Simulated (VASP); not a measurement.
Set up this calculation in VASP 6.6.1, as the native input.

| Property | Result |
| --- | --- |
| Task | single point |
| Functional | PBE |
| Potentials or basis | VASP PAW PBE potentials, release 64 (Ga_d, B, As) |
| Cutoff | 500 eV |
| k mesh | 4 × 4 × 4 |
| Occupations | gaussian, width 0.1 eV |
| Spin | no spin polarisation |
| Dipole correction | no |
| Further INCAR settings | ALGO = Normal; EDIFF = 1e-06; NBANDS = 41 |

The structure of Ga3BAs4 lies in POSCAR:

```
Ga3BAs4
1.0
    5.5032029429      0.0000000000      0.0000000000
    0.0000000000      5.5032029429      0.0000000000
    0.0000000000      0.0000000000      5.5032029429
Ga B As
3 1 4
Direct
    0.0000000000      0.5000000000      0.5000000000
    0.5000000000      0.0000000000      0.5000000000
    0.5000000000      0.5000000000      0.0000000000
    0.0000000000      0.0000000000      0.0000000000
    0.7723738754      0.7723738754      0.2276261246
    0.7723738754      0.2276261246      0.7723738754
    0.2276261246      0.7723738754      0.7723738754
    0.2276261246      0.2276261246      0.2276261246
```

The input as run:

INCAR

```
SYSTEM = Ga3BAs4
PREC = Accurate
ENCUT = 500
EDIFF = 1E-6
ISMEAR = 0
SIGMA = 0.1
LREAL = .FALSE.
LASPH = .TRUE.
NELM = 120
ALGO = Normal
ISIF = 2
LWAVE = .FALSE.
LCHARG = .TRUE.
GGA = PE
LELF = .TRUE.
LVHAR = .TRUE.
NBANDS = 41
GGA_COMPAT = .FALSE.
```

KPOINTS

```
Automatic mesh
0
G
  4 4 4
  0 0 0
```

Potentials or basis: VASP PAW PBE potentials, release 64 (Ga_d, B, As).

The run is started by

```sh
$ cat potpaw_PBE.64/Ga_d/POTCAR potpaw_PBE.64/B/POTCAR potpaw_PBE.64/As/POTCAR > POTCAR
$ mpirun -np 1 vasp_std > vasp.out
```

It gave:

* Pressure: 0.5 GPa
* Largest force: 0.011 eV/Å
* Band gap on the k mesh: 0.54 eV (least direct gap 0.64 eV)

Caveat: semilocal functionals underestimate gaps, and a narrow one can read as zero.

Wall time 96 s on 1 thread of Intel Xeon 8481C (shared host), peak memory 0.26 GiB.
